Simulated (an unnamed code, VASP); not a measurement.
One calculation of HfO2, two programs

Contents of POSCAR:

```
HfO2
1.0
    4.7898993623      0.0000000000      0.0000000000
    0.0000000000      4.7898993623      0.0000000000
    0.0000000000      0.0000000000      3.2413605665
Hf O
2 4
Direct
    0.0000000000      0.0000000000      0.0000000000
    0.5000000000      0.5000000000      0.5000000000
    0.3054798702      0.3054798702      0.0000000000
    0.1945201298      0.8054798702      0.5000000000
    0.8054798702      0.1945201298      0.5000000000
    0.6945201298      0.6945201298      0.0000000000
```

File INCAR.step1:

```
SYSTEM = HfO2
PREC = Accurate
ENCUT = 520
EDIFF = 1E-5
ISMEAR = 0
SIGMA = 0.01
LREAL = .FALSE.
LASPH = .TRUE.
NELM = 100
ALGO = Normal
ISIF = 2
LWAVE = .TRUE.
LCHARG = .FALSE.
NBANDS = 31
GGA = PE
KPAR = 2
```

Contents of INCAR.step2:

```
SYSTEM = HfO2
PREC = Accurate
ENCUT = 520
EDIFF = 1E-7
ISMEAR = 0
SIGMA = 0.01
LREAL = .FALSE.
LASPH = .TRUE.
NELM = 100
ALGO = Normal
ISIF = 2
LWAVE = .FALSE.
LCHARG = .FALSE.
GGA = PE
LHFCALC = .TRUE.
HFSCREEN = 0.2079
PRECFOCK = Fast
NBANDS = 31
ISTART = 1
KPAR = 2
```

KPOINTS

```
Automatic mesh
0
G
  4 4 4
  0 0 0
```

Input for the unnamed code:

```yaml
crystal:
  lattice:
    - [4.7898993623, 0.0, 0.0]
    - [0.0, 4.7898993623, 0.0]
    - [0.0, 0.0, 3.2413605665]
  atoms:
    - { symbol: Hf, position: [0.0, 0.0, 0.0] }
    - { symbol: Hf, position: [0.5, 0.5, 0.5] }
    - { symbol: O, position: [0.3054798702, 0.3054798702, 0.0] }
    - { symbol: O, position: [0.1945201298, 0.8054798702, 0.5] }
    - { symbol: O, position: [0.8054798702, 0.1945201298, 0.5] }
    - { symbol: O, position: [0.6945201298, 0.6945201298, 0.0] }
kpoints:
  mp_grid: { grid: [4, 4, 4] }
  band_path:
    path:
      - [0.0, 0.0, 0.0]
      - [0.0, 0.5, 0.0]
      - [0.5, 0.5, 0.0]
      - [0.0, 0.0, 0.5]
      - [0.0, 0.5, 0.5]
      - [0.5, 0.5, 0.5]
    npoints: 1
hamiltonian:
  xc: hse06
scf:
  occupations: { method: fixed }
  n_extra_bands: 5
output:
  forces: true
  stress: true
  eigenvalues: true
  write_density: true
  write_potential: true
  elf: true
  volumetric_format: npy
```

Change from the starting cell: epitaxial_xy strain -1.0%.

Alike in both runs: task single point; functional HSE06; k mesh 4 × 4 × 4; no spin polarisation.

```csv
,VASP,unnamed code
version,VASP 6.6.1,unnamed code
potentials or method,"VASP PAW PBE potentials, release 64 (Hf_pv, O)","plane waves, PAW"
plane-wave cutoff (eV),520,420
occupations,"gaussian, width 0.01 eV",fixed
valence electrons in the cell,44,76
```

|  | VASP | unnamed code | unnamed code less VASP |
| --- | --- | --- | --- |
| gap on the k mesh at the Fermi level (eV) | 5.61 | 5.72 | +0.110 |
| pressure (GPa) | -1.1 | 3.0 | +4.07 |
| traceless stress, the component that is largest in VASP (GPa) | -3.40 | -2.47 | +0.924 |
| rms of the force components (eV/Å) | 0.046 | 0.027 | -0.0194 |

Atom by atom the forces differ by 0.019 eV/Å (rms over components). VASP's potentials hold 44 valence electrons a cell and the unnamed code's 76, so a difference there can come from the potentials and not from the codes. The unnamed code's warnings: stress exchange threshold loose, stress scf threshold loose.

The k mesh is coarse, so the values compare programs but aren't converged. Neither program's run includes spin-orbit coupling.

Run times:

- unnamed code: 71 s of wall time on 1 NVIDIA H100 GPU, with 2 threads of an AMD EPYC 7R13 (Zen 3).

Each run was timed once on a shared host, so it is rough. A run may also have computed things that aren't shown. The unnamed code was a development build. These times show the scale of the cost.
